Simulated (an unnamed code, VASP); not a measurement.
# One calculation of ScSi3C4, two programs

```xyz
8
Lattice="4.5455 0.0000 0.0000 0.0000 4.5455 0.0000 0.0000 0.0000 4.5455" Properties=species:S:1:pos:R:3 pbc="T T T"
Sc    0.0000    0.0000    0.0000
Si    0.0000    2.2728    2.2728
Si    2.2728    0.0000    2.2728
Si    2.2728    2.2728    0.0000
C     1.2315    1.2315    1.2315
C     3.3141    3.3141    1.2315
C     1.2315    3.3141    3.3141
C     3.3141    1.2315    3.3141
```

Change from the starting cell: species swapped into the Zn3CdS4 type (P-43m, No. 215).

Alike in both runs: task relaxation of cell and atoms; functional PBE; k mesh 8 × 8 × 8; occupations gaussian, width 0.1 eV; no spin polarisation.

|  | VASP | unnamed code |
| --- | --- | --- |
| version | VASP 6.6.1 | unnamed code |
| potentials or method | VASP PAW PBE potentials, release 64 (Sc_sv, Si, C) | scalar-relativistic, plane waves, PAW |
| plane-wave cutoff (eV) | 600 | 420 |
| valence electrons in the cell | 39 | 39 |

|  | VASP | unnamed code | unnamed code less VASP |
| --- | --- | --- | --- |
| gap on the k mesh at the Fermi level, each at its own relaxed structure (eV) | none | none | - |
| relaxed volume (Å³/atom) | 11.75 | 11.74 | -0.004 |
| relaxed length of the cell vector where the two differ most in proportion (Å) | 4.546 | 4.546 | -0.0005 |

A gap of «none» marks a metal or a gap that the smearing closes.

Run times:

- unnamed code: 25 s of wall time on 1 thread of an Arm Neoverse V2, started by `dft run input.yaml --threads 1 --pin off --max-ram 2048MiB --backend cpu --events-out ev --progress --plain --runs-dir out`.

Each run was timed once on a host shared with other jobs, which can slow it. The unnamed code's time covers its whole relaxation, of 3 steps. The unnamed code was a development build. These times show the scale of the cost.
